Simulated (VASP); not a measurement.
# BeTe4 (R3m) in VASP: single point with PBE

Aim: the single point of BeTe4 with PBE.

Program: VASP 6.6.1. These are calculated values, not measurements. Logs are shortened: lines on timing, memory, paths and dates and some standing lists are left out, and cuts for length are marked.

### Step 1. The cell of the first run

Symmetry: R3m, No. 160, trigonal system. Conventional cell: a = 4.169 Å, b = 4.169 Å, c = 29.710 Å, α = 90.00°, β = 90.00°, γ = 120.00°. Within 3.3 Å of Be (site symmetry 3m) lie 4 Te at 2.49 to 2.52 Å. Te (site symmetry 3m) has 1 Be at 2.52 Å and 3 Te at 3.07 Å within 3.3 Å. Within 3.3 Å of Te (site symmetry 3m) lie 3 Be at 2.49 Å. Te (site symmetry 3m) has 6 Te at 3.03 to 3.07 Å within 4.0 Å. Within 4.0 Å of Te (site symmetry 3m) lie 6 Te at 3.03 to 3.85 Å.

### Step 2. Single point, PBE

File INCAR:

```
  PREC = Accurate
  ENCUT = 600
  EDIFF = 1E-6
  ISMEAR = 0
  SIGMA = 0.2
  LREAL = F
  LASPH = T
  NELM = 120
  ALGO = Normal
  ISIF = 2
  LWAVE = F
  LCHARG = F
  GGA = PE
  NBANDS = 21
  GGA_COMPAT = F
```

File KPOINTS:

```
regular mesh
0
Gamma
  5 5 5
```

File POSCAR:

```
BeTe4
1.0
    2.0844353039      1.2034492857      9.9033169185
   -2.0844353039      1.2034492857      9.9033169185
    0.0000000000     -2.4068985658      9.9033169192
Be Te
1 4
Direct
    0.0811353154      0.0811353154      0.0811353154
   -0.0038019741     -0.0038019741     -0.0038019741
    0.7691034818      0.7691034818      0.7691034818
    0.2655960132      0.2655960132      0.2655960132
    0.5367671638      0.5367671638      0.5367671638
```

Potentials or basis: VASP PAW PBE potentials, release 64 (Be, Te).

Run with:

```console
$ cat potpaw_PBE.64/Be/POTCAR potpaw_PBE.64/Te/POTCAR > POTCAR
$ mpirun -np 1 vasp_std > vasp.out
```

OUTCAR:

```text
PREC = Accurate
   ENCUT = 600
   EDIFF = 1E-6
   ISMEAR = 0
   LREAL = F
   LASPH = T
   NELM = 120
   ISIF = 2
   GGA = PE

 ion  position               nearest neighbor table
   1  0.081  0.081  0.081-   3 2.49   3 2.49   3 2.49   2 2.52
   2  0.996  0.996  0.996-   1 2.52   4 3.07   4 3.07   4 3.07
   3  0.769  0.769  0.769-   1 2.49   1 2.49   1 2.49
   4  0.266  0.266  0.266-   5 3.03   5 3.03   5 3.03   2 3.07   2 3.07   2 3.07
   5  0.537  0.537  0.537-   4 3.03   4 3.03   4 3.03

  LATTYP: Found a trigonal (rhomboedric) cell.
 ALAT       =    10.1916066794
 COS(alpha) =     0.9163392938

  Lattice vectors:

 A1 = (   2.0844353039,   1.2034492857,   9.9033169185)
 A2 = (  -2.0844353039,   1.2034492857,   9.9033169185)
 A3 = (   0.0000000000,  -2.4068985658,   9.9033169192)

Analysis of symmetry for initial positions (statically):
=====================================================================
 Subroutine PRICEL returns:
 Original cell was already a primitive cell.

 Routine SETGRP: Setting up the symmetry group for a
 trigonal (rhombohedral) supercell.

 Subroutine GETGRP returns: Found  6 space group operations
 (whereof  6 operations were pure point group operations)
 out of a pool of 12 trial point group operations.

The static configuration has the point symmetry C_3v.

Analysis of symmetry for dynamics (positions and initial velocities):
=====================================================================
 Subroutine PRICEL returns:
 Original cell was already a primitive cell.

 Routine SETGRP: Setting up the symmetry group for a
 trigonal (rhombohedral) supercell.

 Subroutine GETGRP returns: Found  6 space group operations
 (whereof  6 operations were pure point group operations)
 out of a pool of 12 trial point group operations.

The dynamic configuration has the point symmetry C_3v.

 Subroutine INISYM returns: Found  6 space group operations
 (whereof  6 operations are pure point group operations),
 and found     1 'primitive' translations

----------------------------------------------------------------------------------------

                                     Primitive cell

  volume of cell :     149.0555

  direct lattice vectors                    reciprocal lattice vectors
     2.084435304  1.203449286  9.903316918     0.239873120  0.138490810  0.033658757
    -2.084435304  1.203449286  9.903316918    -0.239873120  0.138490810  0.033658757
     0.000000000 -2.406898566  9.903316919     0.000000000 -0.276981621  0.033658757

  length of vectors
    10.191606679 10.191606679 10.191606679     0.279019229  0.279019229  0.279019229

  position of ions in fractional coordinates (direct lattice)
     0.081135315  0.081135315  0.081135315
     0.996198026  0.996198026  0.996198026
     0.769103482  0.769103482  0.769103482
     0.265596013  0.265596013  0.265596013
     0.536767164  0.536767164  0.536767164

  ion indices of the primitive-cell ions
   primitive index   ion index
                 1           1
                 2           2
                 3           3
                 4           4
                 5           5

----------------------------------------------------------------------------------------

 KPOINTS: regular mesh

Automatic generation of k-mesh.
 Grid dimensions read from file:
 generate k-points for:    5    5    5

 Generating k-lattice:

  Cartesian coordinates                     Fractional coordinates (reciprocal lattice)
     0.047974624  0.027698162  0.006731751     0.200000000  0.000000000  0.000000000
    -0.047974624  0.027698162  0.006731751     0.000000000  0.200000000  0.000000000
     0.000000000 -0.055396324  0.006731751    -0.000000000 -0.000000000  0.200000000

  Length of vectors
     0.055803846  0.055803846  0.055803846

  Shift w.r.t. Gamma in fractional coordinates (k-lattice)
     0.000000000  0.000000000  0.000000000

 Subroutine IBZKPT returns following result:
 ===========================================

 Found     19 irreducible k-points:

 Following reciprocal coordinates:
            Coordinates               Weight
  0.000000  0.000000  0.000000      1.000000
  0.200000 -0.000000 -0.000000      6.000000
  0.400000  0.000000 -0.000000      6.000000
  0.200000  0.200000 -0.000000      6.000000
  0.400000  0.200000 -0.000000     12.000000
 -0.400000  0.200000  0.000000     12.000000
[... 11 lines left out ...]
  0.400000  0.400000  0.400000      2.000000
 -0.400000  0.400000  0.400000      6.000000
   k-points           NKPTS =     19   k-points in BZ     NKDIM =     19   number of bands    NBANDS=     21
   number of dos      NEDOS =    301   number of ions     NIONS =      5
   total plane-waves  NPLWV = 592704
   dimension x,y,z NGX =    84 NGY =   84 NGZ =   84
   dimension x,y,z NGXF=   168 NGYF=  168 NGZF=  168
   ions per type =               1   4
   NGX,Y,Z   is equivalent  to a cutoff of  13.70, 13.70, 13.70 a.u.
   NGXF,Y,Z  is equivalent  to a cutoff of  27.40, 27.40, 27.40 a.u.
 SYSTEM =  unknown system
   PREC   = accura    normal or accurate (medium, high low for compatibility)
   ISTART =      0    job   : 0-new  1-cont  2-samecut
   ICHARG =      2    charge: 1-file 2-atom 10-const
   ISPIN  =      1    spin polarized calculation?
   LNONCOLLINEAR =      F non collinear calculations
   LSORBIT =      F    spin-orbit coupling
   LASPH  =      T    aspherical Exc in radial PAW
   ENCUT  =  600.0 eV  44.10 Ry    6.64 a.u.  20.36 20.36 20.36*2*pi/ulx,y,z
   NELM   =    120;   NELMIN=  2; NELMDL= -5     # of ELM steps
   EDIFF  = 0.1E-05   stopping-criterion for ELM
   LREAL  =      F    real-space projection
   EDIFFG = 0.1E-04   stopping-criterion for IOM
   NSW    =      0    number of steps for IOM
   IBRION =     -1    ionic relax: 0-MD 1-quasi-New 2-CG
   NFREE  =      0    steps in history (QN), initial steepest desc. (CG)
   ISIF   =      2    stress and relaxation
   ISYM   =      2    0-nonsym 1-usesym 2-fastsym
   POTIM  = 0.5000    time-step for ionic-motion
   TEBEG  =    0.0;   TEEND  =   0.0 temperature during run
   PSTRESS=    0.0 pullay stress
   NELECT =      26.0000    total number of electrons
   NUPDOWN=      -1.0000    fix difference up-down
   EMIN   =  10.00;   EMAX   =-10.00  energy-range for DOS
   EFERMI =   0.00;   METHOD = LEGACY
   ISMEAR =     0;   SIGMA  =   0.20  broadening in eV -4-tet -1-fermi 0-gaus
   EFERMI_NEDOS =   21; number of points for ismear=-14 and -15
   IALGO  =     38    algorithm
   IMIX   =      4    mixing-type and parameters
     AMIX     =   0.40;   BMIX     =  1.00
     AMIX_MAG =   1.60;   BMIX_MAG =  1.00
  volume/ion in A,a.u.               =      29.81       201.18
  Fermi-wavevector in a.u.,A,eV,Ry     =   0.914710  1.728550 11.383908  0.836694
  Thomas-Fermi vector in A             =   2.039368
   LORBIT       =      0    0 simple, 1 ext, 2 COOP (PROOUT), +10 PAW based schemes
   GGA     = PE    functional components
   LHFCALC =     F    Hartree Fock is set to
   AEXX    =    0.0000 exact exchange contribution
   IVDW    =     0    specifies the selected vdW correction
   LEPSILON=     F    determine dielectric tensor
   LRPA    =     F    only Hartree local field effects (RPA)
 non-spin polarized calculation
 Gauss-broadening in eV      SIGMA  =   0.20
  energy-cutoff  :      600.00
  volume of cell :      149.06
 maximum number of plane-waves:      4997
 NGX is ok and might be reduce to    84

 number of electron      26.0000000 magnetization

 Free energy of the ion-electron system (eV)
  ---------------------------------------------------
  ext. energy  EPLUGINS =         0.00000000
  ---------------------------------------------------
  free energy    TOTEN  =       -16.36719824 eV

  energy without entropy =      -16.36519663  energy(sigma->0) =      -16.36619743

 E-fermi :   5.7662     XC(G=0):  -9.0106

 val. band max:        5.4966475592   @ k =   0.4000   0.4000   0.4000
 cond. band min:       6.0457308023   @ k =   0.2000   0.2000  -0.0000
 fundamental gap:      0.5490832431
 Fermi energy:         5.7662096374

 k-point     1 :       0.0000    0.0000    0.0000
  band No.  band energies     occupation
      1      -8.3861      2.00000
      2      -6.0437      2.00000
      3      -5.8315      2.00000
      4      -3.4387      2.00000
      5       1.1792      2.00000
      6       3.0345      2.00000
[... 13 lines left out ...]
     20       9.6976      0.00000
     21      11.3425      0.00000

 k-point     2 :       0.2000   -0.0000   -0.0000
  band No.  band energies     occupation
      1      -8.0286      2.00000
      2      -5.8329      2.00000
      3      -5.5768      2.00000
      4      -3.7711      2.00000
      5       1.0916      2.00000
      6       1.5922      2.00000
[... 13 lines left out ...]
     20      10.4408      0.00000
     21      10.6260      0.00000

 k-point     3 :       0.4000    0.0000   -0.0000
  band No.  band energies     occupation
      1      -7.1087      2.00000
      2      -5.5387      2.00000
      3      -5.1476      2.00000
      4      -4.6065      2.00000
      5      -0.0265      2.00000
      6       0.8812      2.00000
[... 13 lines left out ...]
     20      12.0245      0.00000
     21      12.0699      0.00000
[... 337 lines left out ...]
 k-point    18 :       0.4000    0.4000    0.4000
  band No.  band energies     occupation
      1      -8.3780      2.00000
      2      -6.3314      2.00000
      3      -5.4062      2.00000
      4      -3.6763      2.00000
      5       1.7923      2.00000
      6       2.8141      2.00000
[... 13 lines left out ...]
     20       9.6991      0.00000
     21      11.3707      0.00000

 k-point    19 :      -0.4000    0.4000    0.4000
  band No.  band energies     occupation
      1      -8.0206      2.00000
      2      -6.0797      2.00000
      3      -5.2010      2.00000
      4      -3.9443      2.00000
      5       0.9855      2.00000
      6       1.8105      2.00000
[... 13 lines left out ...]
     20      10.4196      0.00000
     21      10.7414      0.00000

------------------------ aborting loop because EDIFF is reached ----------------------------------------

  FORCE on cell =-STRESS in cart. coord.  units (eV):
  Direction    XX          YY          ZZ          XY          YZ          ZX
  --------------------------------------------------------------------------------------
  -------------------------------------------------------------------------------------
  Total        0.0272545      0.0272545      0.3368898      0.0000000      0.0000000      0.0000000
  in kB        0.2929549      0.2929549      3.6211814      0.0000000      0.0000000      0.0000000
  external PRESSURE =       1.4023637 kB  Pullay stress =       0.0000000 kB

 VOLUME and BASIS-vectors are now :
 -----------------------------------------------------------------------------
  energy-cutoff  :      600.00
  volume of cell :      149.06
      direct lattice vectors                 reciprocal lattice vectors
     2.084435304  1.203449286  9.903316918     0.239873120  0.138490810  0.033658757
    -2.084435304  1.203449286  9.903316918    -0.239873120  0.138490810  0.033658757
     0.000000000 -2.406898566  9.903316919     0.000000000 -0.276981621  0.033658757

 POSITION                                       TOTAL-FORCE (eV/Angst)
 -----------------------------------------------------------------------------------
      0.00000      0.00000      2.41053         0.000000      0.000000      0.012320
      0.00000      0.00000     29.59699         0.000000     -0.000000     -0.076024
      0.00000      0.00000     22.85003         0.000000      0.000000      0.024422
      0.00000      0.00000      7.89084         0.000000      0.000000      0.001544
      0.00000      0.00000     15.94733         0.000000      0.000000      0.037739
 -----------------------------------------------------------------------------------
    total drift:                                0.000000     -0.000000      0.000279

  FREE ENERGIE OF THE ION-ELECTRON SYSTEM (eV)
  ---------------------------------------------------
  free  energy   TOTEN  =       -16.3671982354 eV

  energy  without entropy=      -16.3651966265  energy(sigma->0) =      -16.36619743
```

Run time: 13 min. Hardware: 1 thread of Intel Xeon 8481C, shared host; peak memory 1 GiB.

Results:

```yaml
Free_energy: -16.3672 eV
Pressure: 0.1 GPa
Largest_force: 0.076 eV/Å
Band_gap_on_the_k_mesh: 0.55 eV (least direct gap 0.57 eV)
```

Forces in eV/Å, atoms in the order of the input:
```
Be   0.000  0.000  0.012
Te   0.000  0.000 -0.076
Te   0.000  0.000  0.024
Te   0.000  0.000  0.002
Te   0.000  0.000  0.038
```

Levels at points of the mesh, in eV from the valence-band top:
```tsv
k point	band 9	band 10	band 11	band 12	band 13	band 14	band 15	band 16	band 17	band 18
(0.00, 0.00, 0.00)	-1.12	-1.11	-1.11	-0.71	-0.71	0.92	0.92	1.20	2.57	3.83
```

Caveat: spin-orbit coupling is left out, which moves the levels of the heavy elements. A k mesh can miss the band edges.
